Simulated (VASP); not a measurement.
Set up this calculation in VASP 6.6.1, as the native input.

```
Task                   : single point
Functional             : PBE
Potentials or basis    : VASP PAW PBE potentials, release 64 (Al, N, Ti_sv)
Cutoff                 : 520 eV
k mesh                 : 1 × 1 × 1
Occupations            : fermi-dirac, width 0.01 eV
Spin                   : no spin polarisation
Dipole correction      : no
Further INCAR settings : LREAL = Auto; ALGO = Normal; EDIFF = 1e-06; NBANDS = 92
```

The structure of TiAl16N16 (a cell with a defect) lies in POSCAR:

```
TiAl16N16
1.0
    6.2595139100      0.0000000600      0.0000000000
   -3.1297570100      5.4208980300      0.0000000000
    0.0000000000      0.0000000000     10.0348065900
Al N Ti
16 16 1
Direct
    0.3577956607      0.1790089802      0.2618133783
    0.1652944778      0.3273611967      0.4963002557
    0.3310191953      0.1650322033      0.7500604497
    0.2017239335      0.3797920861      0.9901588550
    0.3380236583      0.6688018529      0.2346410410
    0.1650599985      0.8371782669      0.4959174189
    0.3262311600      0.6630222240      0.7128772485
    0.2003367560      0.8212801534      0.9907914209
    0.8324087067      0.1657350975      0.2596574356
    0.6719136279      0.3352904514      0.5088993182
    0.8340973926      0.1617559137      0.7548045639
    0.6640756449      0.3318791703      1.0092897138
    0.8311462991      0.6641709228      0.2598499071
    0.6697833948      0.8343747358      0.4989306906
    0.8340605011      0.6712384679      0.7546099442
    0.5995949164      0.7987251417      0.9930744033
    0.3444710412      0.1720204501      0.4473781873
    0.1696923061      0.3255007420      0.1940809981
    0.3284876590      0.1642930794      0.9531301635
    0.1598649962      0.3195620354      0.6850202303
    0.3320563395      0.6657158390      0.4466950801
    0.1683013304      0.8437695438      0.1949140696
    0.3097659657      0.6558703267      0.8910307187
    0.1594568044      0.8397376856      0.6845016231
    0.8318696607      0.1667158259      0.4470535161
    0.6839083156      0.3405866563      0.2007194792
    0.8307626937      0.1537320901      0.9556063503
    0.6699073204      0.3343030564      0.7047735222
    0.8313396685      0.6636023689      0.4470528296
    0.6687416518      0.8334189205      0.1916647075
    0.8302012995      0.6758882751      0.9557055512
    0.6696930210      0.8343223378      0.6886467052
   -0.0002919543     -0.0001181176      0.0949702444
```

One way to write it, as run:

INCAR

```
SYSTEM = TiAl16N16
PREC     = Accurate       ! precision mode
ENCUT    = 520            ! plane-wave cutoff, eV
EDIFF    = 1E-6           ! SCF threshold, eV
ISMEAR   = -1             ! smearing method
SIGMA    = 0.01           ! smearing width, eV
LREAL    = Auto         
LASPH    = .True.         ! aspherical terms in the spheres
NELM     = 120            ! most SCF steps
ALGO     = Normal         ! electronic algorithm
ISIF     = 2              ! what is computed and relaxed
LWAVE    = .False.        ! write WAVECAR
LCHARG   = .False.        ! write CHGCAR
GGA      = PE             ! functional
NBANDS   = 92             ! bands
GGA_COMPAT= .False.
```

KPOINTS

```
Automatic mesh
0
Gamma
  1 1 1
  0 0 0
```

Potentials or basis: VASP PAW PBE potentials, release 64 (Al, N, Ti_sv).

Launch:

```console
$ cat potpaw_PBE.64/Al/POTCAR potpaw_PBE.64/N/POTCAR potpaw_PBE.64/Ti_sv/POTCAR > POTCAR
$ mpirun -np 1 vasp_gam > vasp.out
```

Results of the run:

```
Pressure      : 8.9 GPa
Largest force : 0.043 eV/Å
```

Caveat: the k points lie up to 1.16 Å⁻¹ apart, too coarse for converged energies, forces and pressures.

Wall time 110 s on 1 thread of Intel(R) Xeon(R) Platinum 8259CL CPU @ 2.50GHz (Skylake/Cascade Lake), with other jobs on the host, peak memory 0.41 GiB.
